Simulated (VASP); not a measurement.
# GaSb (I-4m2) in VASP: notebook

GaSb is run at these levels: PBEsol, r2SCAN; tasks: single point.

Program: VASP 6.6.1. These are calculated values, not measurements. Logs are shortened: lines on timing, memory, paths and dates and some standing lists are left out, and cuts for length are marked.

### Step 1. The cell of the first run

Symmetry: I-4m2, No. 119, tetragonal system. Conventional cell: a = 4.304 Å, b = 4.304 Å, c = 6.133 Å, α = 90.00°, β = 90.00°, γ = 90.00°. Within 3.5 Å of Ga (site symmetry -4m2) lie 4 Sb at 2.64 Å. Sb (site symmetry -4m2) has 4 Ga at 2.64 Å within 3.5 Å.

### Step 2. Single point, PBEsol

INCAR reads:

```
PREC     = Accurate       # precision mode
ENCUT    = 400            # plane-wave cutoff, eV
EDIFF    = 1E-6           # SCF threshold, eV
ISMEAR   = -1             # smearing method
SIGMA    = 0.05           # smearing width, eV
LREAL    = F              # projectors in reciprocal space
LASPH    = T              # aspherical terms in the spheres
NELM     = 120            # most SCF steps
ALGO     = Normal         # electronic algorithm
ISIF     = 2              # what is computed and relaxed
LWAVE    = F              # write WAVECAR
LCHARG   = F              # write CHGCAR
GGA      = PS             # functional
NBANDS   = 26             # bands
GGA_COMPAT= F
```

KPOINTS reads:

```
Automatic mesh
0
Gamma
  6 6 4
```

POSCAR reads:

```
GaSb
1.0
    3.0436690000      3.0436690000      0.0000000000
   -3.0436690000      3.0436690000      0.0000000000
    0.0000000000      0.0000000000      6.1329360000
Ga Sb
2 2
Direct
    0.0000000000      0.0000000000      0.0000000000
    0.5000000000      0.5000000000      0.5000000000
    0.5000000000      0.0000000000      0.2500000000
    0.0000000000      0.5000000000      0.7500000000
```

Potentials or basis: VASP PAW PBE potentials, release 64 (Ga_d, Sb).

Command:

```
> cat potpaw_PBE.64/Ga_d/POTCAR potpaw_PBE.64/Sb/POTCAR > POTCAR
> mpirun -np 1 vasp_std > vasp.out
```

OUTCAR:

```text
PREC = Accurate
   ENCUT = 400
   EDIFF = 1E-6
   ISMEAR = -1
   LREAL = F
   LASPH = T
   NELM = 120
   ISIF = 2
   GGA = PS

 ion  position               nearest neighbor table
   1  0.000  0.000  0.000-   3 2.64   4 2.64   4 2.64   3 2.64
   2  0.500  0.500  0.500-   3 2.64   4 2.64   3 2.64   4 2.64
   3  0.500  0.000  0.250-   1 2.64   2 2.64   2 2.64   1 2.64
   4  0.000  0.500  0.750-   1 2.64   2 2.64   1 2.64   2 2.64

  LATTYP: Found a simple tetragonal cell.
 ALAT       =     4.3043979792
 C/A-ratio  =     1.4248069137

  Lattice vectors:

 A1 = (   3.0436690000,   3.0436690000,   0.0000000000)
 A2 = (  -3.0436690000,   3.0436690000,   0.0000000000)
 A3 = (   0.0000000000,   0.0000000000,   6.1329360000)

Analysis of symmetry for initial positions (statically):
=====================================================================
 Subroutine PRICEL returns following result:

  LATTYP: Found a body centered tetragonal cell.
 ALAT       =     4.3043979792
 C/A-ratio  =     1.4248069137

  Lattice vectors:

 A1 = (   3.0436690000,   0.0000000000,  -3.0664680000)
 A2 = (  -3.0436690000,   0.0000000000,  -3.0664680000)
 A3 = (   0.0000000000,   3.0436690000,   3.0664680000)

   2 primitive cells build up your supercell.

 Routine SETGRP: Setting up the symmetry group for a
 simple tetragonal supercell.

 Subroutine GETGRP returns: Found  8 space group operations
 (whereof  8 operations were pure point group operations)
 out of a pool of 16 trial point group operations.

The static configuration has the point symmetry D_2d.

Analysis of symmetry for dynamics (positions and initial velocities):
=====================================================================
 Subroutine PRICEL returns following result:

  LATTYP: Found a body centered tetragonal cell.
 ALAT       =     4.3043979792
 C/A-ratio  =     1.4248069137

  Lattice vectors:

 A1 = (   3.0436690000,   0.0000000000,  -3.0664680000)
 A2 = (  -3.0436690000,   0.0000000000,  -3.0664680000)
 A3 = (   0.0000000000,   3.0436690000,   3.0664680000)

   2 primitive cells build up your supercell.

 Routine SETGRP: Setting up the symmetry group for a
 simple tetragonal supercell.

 Subroutine GETGRP returns: Found  8 space group operations
 (whereof  8 operations were pure point group operations)
 out of a pool of 16 trial point group operations.

The dynamic configuration has the point symmetry D_2d.

 Subroutine INISYM returns: Found  8 space group operations
 (whereof  8 operations are pure point group operations),
 and found     2 'primitive' translations

----------------------------------------------------------------------------------------

                                     Primitive cell

  volume of cell :      56.8150

  direct lattice vectors                    reciprocal lattice vectors
     3.043669000  0.000000000 -3.066468000     0.164275419  0.164275419 -0.163054041
    -3.043669000  0.000000000 -3.066468000    -0.164275419  0.164275419 -0.163054041
     0.000000000  3.043669000  3.066468000     0.000000000  0.328550838  0.000000000

  length of vectors
     4.320549384  4.320549384  4.320549384     0.283829961  0.283829961  0.328550838

  position of ions in fractional coordinates (direct lattice)
     0.000000000  0.000000000  0.000000000
     0.250000000  0.750000000  0.500000000

  ion indices of the primitive-cell ions
   primitive index   ion index
                 1           1
                 2           3

----------------------------------------------------------------------------------------

 KPOINTS: Automatic mesh

Automatic generation of k-mesh.
 Grid dimensions read from file:
 generate k-points for:    6    6    4

 Generating k-lattice:

  Cartesian coordinates                     Fractional coordinates (reciprocal lattice)
     0.027379236  0.027379236  0.000000000     0.166666667  0.000000000  0.000000000
    -0.027379236  0.027379236  0.000000000     0.000000000  0.166666667  0.000000000
     0.000000000  0.000000000  0.040763510     0.000000000  0.000000000  0.250000000

  Length of vectors
     0.038720088  0.038720088  0.040763510

  Shift w.r.t. Gamma in fractional coordinates (k-lattice)
     0.000000000  0.000000000  0.000000000

 Subroutine IBZKPT returns following result:
 ===========================================

 Found     30 irreducible k-points:

 Following reciprocal coordinates:
            Coordinates               Weight
  0.000000  0.000000  0.000000      1.000000
  0.166667  0.000000  0.000000      4.000000
  0.333333  0.000000  0.000000      4.000000
  0.500000  0.000000  0.000000      2.000000
  0.166667  0.166667  0.000000      4.000000
  0.333333  0.166667  0.000000      8.000000
[... 16 lines left out ...]
  0.333333  0.000000  0.500000      4.000000
  0.500000  0.000000  0.500000      2.000000
 [... further k-points ...]
   k-points           NKPTS =     30   k-points in BZ     NKDIM =     30   number of bands    NBANDS=     26
   number of dos      NEDOS =    301   number of ions     NIONS =      4
   total plane-waves  NPLWV =  31360
   dimension x,y,z NGX =    28 NGY =   28 NGZ =   40
   dimension x,y,z NGXF=    56 NGYF=   56 NGZF=   80
   ions per type =               2   2
   NGX,Y,Z   is equivalent  to a cutoff of  10.81, 10.81, 10.84 a.u.
   NGXF,Y,Z  is equivalent  to a cutoff of  21.63, 21.63, 21.69 a.u.
 SYSTEM =  unknown system
   PREC   = accura    normal or accurate (medium, high low for compatibility)
   ISTART =      0    job   : 0-new  1-cont  2-samecut
   ICHARG =      2    charge: 1-file 2-atom 10-const
   ISPIN  =      1    spin polarized calculation?
   LNONCOLLINEAR =      F non collinear calculations
   LSORBIT =      F    spin-orbit coupling
   LASPH  =      T    aspherical Exc in radial PAW
   ENCUT  =  400.0 eV  29.40 Ry    5.42 a.u.   7.02  7.02 10.00*2*pi/ulx,y,z
   NELM   =    120;   NELMIN=  2; NELMDL= -5     # of ELM steps
   EDIFF  = 0.1E-05   stopping-criterion for ELM
   LREAL  =      F    real-space projection
   EDIFFG = 0.1E-04   stopping-criterion for IOM
   NSW    =      0    number of steps for IOM
   IBRION =     -1    ionic relax: 0-MD 1-quasi-New 2-CG
   NFREE  =      0    steps in history (QN), initial steepest desc. (CG)
   ISIF   =      2    stress and relaxation
   ISYM   =      2    0-nonsym 1-usesym 2-fastsym
   POTIM  = 0.5000    time-step for ionic-motion
   TEBEG  =    0.0;   TEEND  =   0.0 temperature during run
   PSTRESS=    0.0 pullay stress
   NELECT =      36.0000    total number of electrons
   NUPDOWN=      -1.0000    fix difference up-down
   EMIN   =  10.00;   EMAX   =-10.00  energy-range for DOS
   EFERMI =   0.00;   METHOD = LEGACY
   ISMEAR =    -1;   SIGMA  =   0.05  broadening in eV -4-tet -1-fermi 0-gaus
   EFERMI_NEDOS =   21; number of points for ismear=-14 and -15
   IALGO  =     38    algorithm
   IMIX   =      4    mixing-type and parameters
     AMIX     =   0.40;   BMIX     =  1.00
     AMIX_MAG =   1.60;   BMIX_MAG =  1.00
  volume/ion in A,a.u.               =      28.41       191.70
  Fermi-wavevector in a.u.,A,eV,Ry     =   1.116035  2.109001 16.946528  1.245535
  Thomas-Fermi vector in A             =   2.252645
   LORBIT       =      0    0 simple, 1 ext, 2 COOP (PROOUT), +10 PAW based schemes
   GGA     = PS    functional components
   LHFCALC =     F    Hartree Fock is set to
   AEXX    =    0.0000 exact exchange contribution
   IVDW    =     0    specifies the selected vdW correction
   LEPSILON=     F    determine dielectric tensor
   LRPA    =     F    only Hartree local field effects (RPA)
 non-spin polarized calculation
  energy-cutoff  :      400.00
  volume of cell :      113.63
 maximum number of plane-waves:      2080
   NGX = 15   NGY = 15   NGZ = 21

 number of electron      36.0000042 magnetization

 Free energy of the ion-electron system (eV)
  ---------------------------------------------------
  ext. energy  EPLUGINS =         0.00000000
  ---------------------------------------------------
  free energy    TOTEN  =       -16.28300696 eV

  energy without entropy =      -16.28118844  energy(sigma->0) =      -16.28209770

 E-fermi :   4.8860     XC(G=0):  -9.2986

 val. band max:        4.8541929136   @ k =   0.0000   0.0000   0.0000
 cond. band min:       5.1716176683   @ k =   0.5000   0.0000   0.5000
 fundamental gap:      0.3174247548
 Fermi energy:         4.8860226649

 k-point     1 :       0.0000    0.0000    0.0000
  band No.  band energies     occupation
      1     -10.2470      2.00000
      2     -10.2007      2.00000
      3     -10.2007      2.00000
      4     -10.2002      2.00000
      5     -10.1755      2.00000
      6     -10.1755      2.00000
[... 18 lines left out ...]
     25      10.4441      0.00000
     26      13.3850      0.00000

 k-point     2 :       0.1667    0.0000    0.0000
  band No.  band energies     occupation
      1     -10.2442      2.00000
      2     -10.2063      2.00000
      3     -10.1990      2.00000
      4     -10.1973      2.00000
      5     -10.1786      2.00000
      6     -10.1770      2.00000
[... 18 lines left out ...]
     25      11.4537      0.00000
     26      12.2072      0.00000

 k-point     3 :       0.3333    0.0000    0.0000
  band No.  band energies     occupation
      1     -10.2379      2.00000
      2     -10.2188      2.00000
      3     -10.1941      2.00000
      4     -10.1915      2.00000
      5     -10.1837      2.00000
      6     -10.1813      2.00000
[... 572 lines left out ...]
 k-point    23 :       0.3333    0.0000    0.5000
  band No.  band energies     occupation
      1     -10.2278      2.00000
      2     -10.2278      2.00000
      3     -10.1902      2.00000
      4     -10.1902      2.00000
      5     -10.1893      2.00000
      6     -10.1893      2.00000
[... 18 lines left out ...]
     25      11.1111      0.00000
     26      11.1111      0.00000

 k-point    24 :       0.5000    0.0000    0.5000
  band No.  band energies     occupation
      1     -10.2301      2.00000
      2     -10.2301      2.00000
      3     -10.1897      2.00000
      4     -10.1897      2.00000
      5     -10.1895      2.00000
      6     -10.1895      2.00000
[... 18 lines left out ...]
     25      11.1241      0.00000
     26      11.1241      0.00000

 [... further k-points ...]

------------------------ aborting loop because EDIFF is reached ----------------------------------------

  FORCE on cell =-STRESS in cart. coord.  units (eV):
  Direction    XX          YY          ZZ          XY          YZ          ZX
  --------------------------------------------------------------------------------------
  -------------------------------------------------------------------------------------
  Total        0.2752009      0.2752009     -0.1305829      0.0000000      0.0000000      0.0000000
  in kB        3.8803171      3.8803171     -1.8412106      0.0000000      0.0000000      0.0000000
  external PRESSURE =       1.9731412 kB  Pullay stress =       0.0000000 kB

 VOLUME and BASIS-vectors are now :
 -----------------------------------------------------------------------------
  energy-cutoff  :      400.00
  volume of cell :      113.63
      direct lattice vectors                 reciprocal lattice vectors
     3.043669000  3.043669000  0.000000000     0.164275419  0.164275419  0.000000000
    -3.043669000  3.043669000  0.000000000    -0.164275419  0.164275419  0.000000000
     0.000000000  0.000000000  6.132936000     0.000000000  0.000000000  0.163054041

 POSITION                                       TOTAL-FORCE (eV/Angst)
 -----------------------------------------------------------------------------------
      0.00000      0.00000      0.00000        -0.000000     -0.000000     -0.000000
      0.00000      3.04367      3.06647        -0.000000     -0.000000      0.000000
      1.52183      1.52183      1.53323         0.000000      0.000000     -0.000000
     -1.52183      1.52183      4.59970         0.000000      0.000000     -0.000000
 -----------------------------------------------------------------------------------
    total drift:                               -0.000000      0.000000      0.000000

  FREE ENERGIE OF THE ION-ELECTRON SYSTEM (eV)
  ---------------------------------------------------
  free  energy   TOTEN  =       -16.2830069551 eV

  energy  without entropy=      -16.2811884424  energy(sigma->0) =      -16.28209770
```

It took 53 s on 1 thread of Intel Xeon 8481C, shared host; peak memory 0.2 GiB.

What came out:

* Free energy: -16.2830 eV
* Pressure: 0.2 GPa
* Band gap on the k mesh: 0.03 eV

Levels at points of the mesh, in eV from the valence-band top:
```csv
k point,band 16,band 17,band 18,band 19,band 20,band 21
"(0.00, 0.00, 0.00)",-0.05,0.00,0.00,0.03,0.85,1.16
"(0.50, 0.00, 0.00)",-3.30,-1.23,-1.23,1.98,1.98,4.57
"(0.50, 0.50, 0.00)",-2.65,-2.64,-2.64,0.80,0.80,1.11
"(0.00, 0.00, 0.50)",-1.69,-1.69,-1.69,1.21,1.21,2.65
"(0.50, 0.00, 0.50)",-1.22,-1.16,-1.16,0.35,0.35,3.68
"(0.50, 0.50, 0.50)",-3.43,-3.21,-3.21,3.62,3.62,4.19
```

Caveat: the smearing spreads over this small gap; semilocal functionals underestimate gaps, and a narrow one can read as zero; the PAW data sets were made with another functional, which shifts forces and pressure a little; spin-orbit coupling is left out, which moves the levels of the heavy elements.

(Continued in part 2 of 2.)

The gap in the log of VASP goes by the Fermi energy; the results here count the filled bands.